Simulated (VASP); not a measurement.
# AuCl2F (R-3m) in VASP: single point with PBE

Aim: the single point of AuCl2F with PBE.

Everything below comes from runs of VASP 6.6.1. Logs are shortened: lines on timing, memory, paths and dates and some standing lists are left out, and cuts for length are marked.

### 1 The cell of the first run

It takes space group R-3m (No. 166, trigonal). The conventional cell has a = 3.881 Å, b = 3.881 Å, c = 16.933 Å, α = 90.00°, β = 90.00°, γ = 120.00°. Within 3.4 Å of Au (site symmetry -3m) lie 6 Cl at 2.58 Å. Within 3.5 Å of Cl (site symmetry 3m) lie 3 Au at 2.58 Å and 3 F at 2.72 Å and 3 Cl at 3.41 Å. F (site symmetry -3m) has 6 Cl at 2.72 Å and 6 Au at 3.60 Å within 3.7 Å.

The cell was generated, and may not be a known phase.

### 2 Single point, PBE

INCAR reads:

```
SYSTEM = AuCl2F
PREC = Accurate ; ENCUT = 600
EDIFF = 1E-6 ; ISMEAR = 0
SIGMA = 0.15 ; LREAL = .False.
LASPH = .True. ; NELM = 120
ALGO = Normal ; ISIF = 2
LWAVE = .False. ; LCHARG = .False.
GGA = PE ; NBANDS = 24
GGA_COMPAT = .False.
```

KPOINTS reads:

```
regular mesh
0
Gamma
  4 4 4
  0 0 0
```

POSCAR reads:

```
AuCl2F
1.0
    1.9402891209      1.1202264463      5.6444549895
   -1.9402891209      1.1202264463      5.6444549895
    0.0000000000     -2.2404528926      5.6444549895
Au Cl F
1 2 1
Direct
    0.0000000000      0.0000000000      0.0000000000
    0.2574534852      0.2574534852      0.2574534852
    0.7425465148      0.7425465148      0.7425465148
    0.5000000000      0.5000000000      0.5000000000
```

Potentials or basis: VASP PAW PBE potentials, release 64 (Au, Cl, F).

Launch:

```bash
$ cat potpaw_PBE.64/Au/POTCAR potpaw_PBE.64/Cl/POTCAR potpaw_PBE.64/F/POTCAR > POTCAR
$ mpirun -np 1 vasp_std > vasp.out
```

OUTCAR:

```text
SYSTEM = AuCl2F
   PREC = Accurate
   ENCUT = 600
   EDIFF = 1E-6
   ISMEAR = 0
   LREAL = .False.
   LASPH = .True.
   NELM = 120
   ISIF = 2
   GGA = PE

 ion  position               nearest neighbor table
   1  0.000  0.000  0.000-   3 2.58   3 2.58   2 2.58   2 2.58   3 2.58   2 2.58
   2  0.257  0.257  0.257-   1 2.58   1 2.58   1 2.58
   3  0.743  0.743  0.743-   1 2.58   1 2.58   1 2.58
   4  0.500  0.500  0.500-

  LATTYP: Found a trigonal (rhomboedric) cell.
 ALAT       =     6.0728495200
 COS(alpha) =     0.7958366170

  Lattice vectors:

 A1 = (   1.9402891209,   1.1202264463,   5.6444549895)
 A2 = (  -1.9402891209,   1.1202264463,   5.6444549895)
 A3 = (   0.0000000000,  -2.2404528926,   5.6444549895)

Analysis of symmetry for initial positions (statically):
=====================================================================
 Subroutine PRICEL returns:
 Original cell was already a primitive cell.

 Routine SETGRP: Setting up the symmetry group for a
 trigonal (rhombohedral) supercell.

 Subroutine GETGRP returns: Found 12 space group operations
 (whereof 12 operations were pure point group operations)
 out of a pool of 12 trial point group operations.

The static configuration has the point symmetry D_3d.

Analysis of symmetry for dynamics (positions and initial velocities):
=====================================================================
 Subroutine PRICEL returns:
 Original cell was already a primitive cell.

 Routine SETGRP: Setting up the symmetry group for a
 trigonal (rhombohedral) supercell.

 Subroutine GETGRP returns: Found 12 space group operations
 (whereof 12 operations were pure point group operations)
 out of a pool of 12 trial point group operations.

The dynamic configuration has the point symmetry D_3d.

 Subroutine INISYM returns: Found 12 space group operations
 (whereof 12 operations are pure point group operations),
 and found     1 'primitive' translations

----------------------------------------------------------------------------------------

                                     Primitive cell

  volume of cell :      73.6115

  direct lattice vectors                    reciprocal lattice vectors
     1.940289121  1.120226446  5.644454989     0.257693554  0.148779443  0.059055008
    -1.940289121  1.120226446  5.644454989    -0.257693554  0.148779443  0.059055008
     0.000000000 -2.240452893  5.644454989     0.000000000 -0.297558886  0.059055008

  length of vectors
     6.072849520  6.072849520  6.072849520     0.303362464  0.303362464  0.303362464

  position of ions in fractional coordinates (direct lattice)
     0.000000000  0.000000000  0.000000000
     0.257453485  0.257453485  0.257453485
     0.742546515  0.742546515  0.742546515
     0.500000000  0.500000000  0.500000000

  ion indices of the primitive-cell ions
   primitive index   ion index
                 1           1
                 2           2
                 3           3
                 4           4

----------------------------------------------------------------------------------------

 KPOINTS: regular mesh

Automatic generation of k-mesh.
 Grid dimensions read from file:
 generate k-points for:    4    4    4

 Generating k-lattice:

  Cartesian coordinates                     Fractional coordinates (reciprocal lattice)
     0.064423389  0.037194861  0.014763752     0.250000000 -0.000000000  0.000000000
    -0.064423389  0.037194861  0.014763752    -0.000000000  0.250000000  0.000000000
     0.000000000 -0.074389721  0.014763752     0.000000000  0.000000000  0.250000000

  Length of vectors
     0.075840616  0.075840616  0.075840616

  Shift w.r.t. Gamma in fractional coordinates (k-lattice)
     0.000000000  0.000000000  0.000000000

 Subroutine IBZKPT returns following result:
 ===========================================

 Found     13 irreducible k-points:

 Following reciprocal coordinates:
            Coordinates               Weight
  0.000000  0.000000  0.000000      1.000000
  0.250000  0.000000  0.000000      6.000000
  0.500000  0.000000  0.000000      3.000000
  0.250000  0.250000  0.000000      6.000000
  0.500000  0.250000  0.000000     12.000000
 -0.250000  0.250000  0.000000      6.000000
  0.500000  0.500000  0.000000      3.000000
  0.250000  0.250000  0.250000      2.000000
  0.500000  0.250000  0.250000      6.000000
 -0.250000  0.250000  0.250000      6.000000
  0.500000  0.500000  0.250000      6.000000
 -0.250000  0.500000  0.250000      6.000000
  0.500000  0.500000  0.500000      1.000000
   k-points           NKPTS =     13   k-points in BZ     NKDIM =     13   number of bands    NBANDS=     24
   number of dos      NEDOS =    301   number of ions     NIONS =      4
   total plane-waves  NPLWV = 125000
   dimension x,y,z NGX =    50 NGY =   50 NGZ =   50
   dimension x,y,z NGXF=   100 NGYF=  100 NGZF=  100
   ions per type =               1   2   1
   NGX,Y,Z   is equivalent  to a cutoff of  13.69, 13.69, 13.69 a.u.
   NGXF,Y,Z  is equivalent  to a cutoff of  27.38, 27.38, 27.38 a.u.
 SYSTEM =  AuCl2F
   PREC   = accura    normal or accurate (medium, high low for compatibility)
   ISTART =      0    job   : 0-new  1-cont  2-samecut
   ICHARG =      2    charge: 1-file 2-atom 10-const
   ISPIN  =      1    spin polarized calculation?
   LNONCOLLINEAR =      F non collinear calculations
   LSORBIT =      F    spin-orbit coupling
   LASPH  =      T    aspherical Exc in radial PAW
   ENCUT  =  600.0 eV  44.10 Ry    6.64 a.u.  12.13 12.13 12.13*2*pi/ulx,y,z
   NELM   =    120;   NELMIN=  2; NELMDL= -5     # of ELM steps
   EDIFF  = 0.1E-05   stopping-criterion for ELM
   LREAL  =      F    real-space projection
   EDIFFG = 0.1E-04   stopping-criterion for IOM
   NSW    =      0    number of steps for IOM
   IBRION =     -1    ionic relax: 0-MD 1-quasi-New 2-CG
   NFREE  =      0    steps in history (QN), initial steepest desc. (CG)
   ISIF   =      2    stress and relaxation
   ISYM   =      2    0-nonsym 1-usesym 2-fastsym
   POTIM  = 0.5000    time-step for ionic-motion
   TEBEG  =    0.0;   TEEND  =   0.0 temperature during run
   PSTRESS=    0.0 pullay stress
   NELECT =      32.0000    total number of electrons
   NUPDOWN=      -1.0000    fix difference up-down
   EMIN   =  10.00;   EMAX   =-10.00  energy-range for DOS
   EFERMI =   0.00;   METHOD = LEGACY
   ISMEAR =     0;   SIGMA  =   0.15  broadening in eV -4-tet -1-fermi 0-gaus
   EFERMI_NEDOS =   21; number of points for ismear=-14 and -15
   IALGO  =     38    algorithm
   IMIX   =      4    mixing-type and parameters
     AMIX     =   0.40;   BMIX     =  1.00
     AMIX_MAG =   1.60;   BMIX_MAG =  1.00
  volume/ion in A,a.u.               =      18.40       124.19
  Fermi-wavevector in a.u.,A,eV,Ry     =   1.240156  2.343555 20.925582  1.537987
  Thomas-Fermi vector in A             =   2.374609
   LORBIT       =      0    0 simple, 1 ext, 2 COOP (PROOUT), +10 PAW based schemes
   GGA     = PE    functional components
   LHFCALC =     F    Hartree Fock is set to
   AEXX    =    0.0000 exact exchange contribution
   IVDW    =     0    specifies the selected vdW correction
   LEPSILON=     F    determine dielectric tensor
   LRPA    =     F    only Hartree local field effects (RPA)
 non-spin polarized calculation
 Gauss-broadening in eV      SIGMA  =   0.15
  energy-cutoff  :      600.00
  volume of cell :       73.61
 maximum number of plane-waves:      2495
 NGX is ok and might be reduce to    50
   NGX = 25   NGY = 25   NGZ = 25

 number of electron      31.9999997 magnetization

 Free energy of the ion-electron system (eV)
  ---------------------------------------------------
  ext. energy  EPLUGINS =         0.00000000
  ---------------------------------------------------
  free energy    TOTEN  =        -8.95947374 eV

  energy without entropy =       -8.88419220  energy(sigma->0) =       -8.92183297

 E-fermi :   2.8620     XC(G=0):  -9.9311

 val. band max:        2.8593203983   @ k =  -0.2500   0.2500   0.2500
 cond. band min:       2.8698566389   @ k =   0.5000   0.5000   0.2500
 fundamental gap:      0.0105362406
 Fermi energy:         2.8619886194

 k-point     1 :       0.0000    0.0000    0.0000
  band No.  band energies     occupation
      1     -17.3269      2.00000
      2     -12.8065      2.00000
      3     -12.0071      2.00000
      4      -2.7154      2.00000
      5      -2.7154      2.00000
      6      -2.6079      2.00000
[... 16 lines left out ...]
     23      14.2149      0.00000
     24      14.5182      0.00000

 k-point     2 :       0.2500    0.0000    0.0000
  band No.  band energies     occupation
      1     -17.2881      2.00000
      2     -12.5894      2.00000
      3     -12.0728      2.00000
      4      -2.6139      2.00000
      5      -2.5037      2.00000
      6      -2.3597      2.00000
[... 16 lines left out ...]
     23      14.3018      0.00000
     24      14.9276      0.00000

 k-point     3 :       0.5000    0.0000    0.0000
  band No.  band energies     occupation
      1     -17.2499      2.00000
      2     -12.2820      2.00000
      3     -12.2073      2.00000
      4      -3.1865      2.00000
      5      -2.3924      2.00000
      6      -1.9757      2.00000
[... 16 lines left out ...]
     23      14.4024      0.00000
     24      14.4416      0.00000
[... 217 lines left out ...]
 k-point    12 :      -0.2500    0.5000    0.2500
  band No.  band energies     occupation
      1     -17.2493      2.00000
      2     -12.3001      2.00000
      3     -12.1898      2.00000
      4      -2.9164      2.00000
      5      -2.2501      2.00000
      6      -2.1648      2.00000
[... 16 lines left out ...]
     23      13.1907      0.00000
     24      15.5220      0.00000

 k-point    13 :       0.5000    0.5000    0.5000
  band No.  band energies     occupation
      1     -17.3197      2.00000
      2     -12.8394      2.00000
      3     -11.9995      2.00000
      4      -2.7092      2.00000
      5      -2.7092      2.00000
      6      -2.3345      2.00000
[... 16 lines left out ...]
     23      15.1982      0.00000
     24      15.2653      0.00000

------------------------ aborting loop because EDIFF is reached ----------------------------------------

  FORCE on cell =-STRESS in cart. coord.  units (eV):
  Direction    XX          YY          ZZ          XY          YZ          ZX
  --------------------------------------------------------------------------------------
  -------------------------------------------------------------------------------------
  Total       -0.1933930     -0.1933930     -0.1998796      0.0000000     -0.0000000     -0.0000000
  in kB       -4.2092611     -4.2092611     -4.3504439      0.0000000     -0.0000000     -0.0000000
  external PRESSURE =      -4.2563221 kB  Pullay stress =       0.0000000 kB

 VOLUME and BASIS-vectors are now :
 -----------------------------------------------------------------------------
  energy-cutoff  :      600.00
  volume of cell :       73.61
      direct lattice vectors                 reciprocal lattice vectors
     1.940289121  1.120226446  5.644454989     0.257693554  0.148779443  0.059055008
    -1.940289121  1.120226446  5.644454989    -0.257693554  0.148779443  0.059055008
     0.000000000 -2.240452893  5.644454989     0.000000000 -0.297558886  0.059055008

 POSITION                                       TOTAL-FORCE (eV/Angst)
 -----------------------------------------------------------------------------------
      0.00000      0.00000      0.00000        -0.000000      0.000000     -0.000000
      0.00000      0.00000      4.35955        -0.000000     -0.000000      0.031099
      0.00000      0.00000     12.57381        -0.000000     -0.000000     -0.031099
      0.00000      0.00000      8.46668         0.000000      0.000000      0.000000
 -----------------------------------------------------------------------------------
    total drift:                                0.000000      0.000000     -0.000000

  FREE ENERGIE OF THE ION-ELECTRON SYSTEM (eV)
  ---------------------------------------------------
  free  energy   TOTEN  =        -8.9594737411 eV

  energy  without entropy=       -8.8841921970  energy(sigma->0) =       -8.92183297
```

Run time: 91 s. Hardware: 1 thread of Intel Xeon 8481C, shared host; peak memory 0.36 GiB.

Results:

| Quantity | Value |
| --- | --- |
| Free energy | -8.9595 eV |
| Pressure | -0.4 GPa |
| Largest force | 0.031 eV/Å |
| Band gap on the k mesh | zero (bands 16 and 17 overlap by 0.64 eV) |

Forces in eV/Å, atoms in the order of the input:
```
Au   0.000  0.000  0.000
Cl   0.000  0.000  0.031
Cl   0.000  0.000 -0.031
F    0.000  0.000  0.000
```

Caveat: the k points lie up to 0.48 Å⁻¹ apart, too coarse for converged energies and pressures of a metal; spin-orbit coupling is left out, which moves the levels of the heavy elements.
